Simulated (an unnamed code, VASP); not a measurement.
# Two plane-wave programs on Si3BTe2

```
CELL_PARAMETERS angstrom
3.73137 0.00000 0.00000
0.00000 3.73137 0.00000
0.00000 0.00000 11.01580
ATOMIC_POSITIONS crystal
Si 0.50000 0.50000 0.75824
Si 0.50000 0.50000 0.24176
Si 0.00000 0.00000 0.50000
B 0.00000 0.00000 0.00000
Te 0.50000 0.50000 0.50000
Te 0.50000 0.50000 0.00000
```

Alike in both runs: functional PBE; k mesh 4 × 4 × 2; occupations gaussian, width 0.1 eV; no spin polarisation.

The unnamed code relaxed the structure, and its values are those at the end. VASP's run is a single point on that final structure, the one shown.

|  | VASP | unnamed code |
| --- | --- | --- |
| version | VASP 6.6.1 | unnamed code |
| potentials or method | VASP PAW PBE potentials, release 64 (Si, B, Te) | scalar-relativistic, plane waves, PAW |
| plane-wave cutoff (eV) | 520 | 420 |
| valence electrons in the cell | 27 | 47 |

```csv
,VASP,unnamed code,unnamed code less VASP
gap on the k mesh at the Fermi level (eV),none,none,-
pressure (GPa),0.1,0.0,-0.05
rms of the force components (eV/Å),0.005,0.004,-0.0009
```

A gap of «none» marks a metal or a gap that the smearing closes. VASP's potentials hold 27 valence electrons a cell and the unnamed code's 47, so a difference there can come from the potentials and not from the codes.

The k mesh is coarse, so the values compare programs but aren't converged. Neither program's run includes spin-orbit coupling.

Cost of the runs:

- unnamed code: 36 s of wall time on 1 thread of an Intel Xeon 6975P-C (Granite Rapids), started by `dft run input.yaml --threads 1 --pin off --max-ram 2560MiB --backend cpu --events-out ev --progress --plain --runs-dir out`.

Each run was timed once on a host shared with other jobs, which can slow it. The unnamed code's time covers its whole relaxation, of 15 steps. The unnamed code was a development build. These times show the scale of the cost.
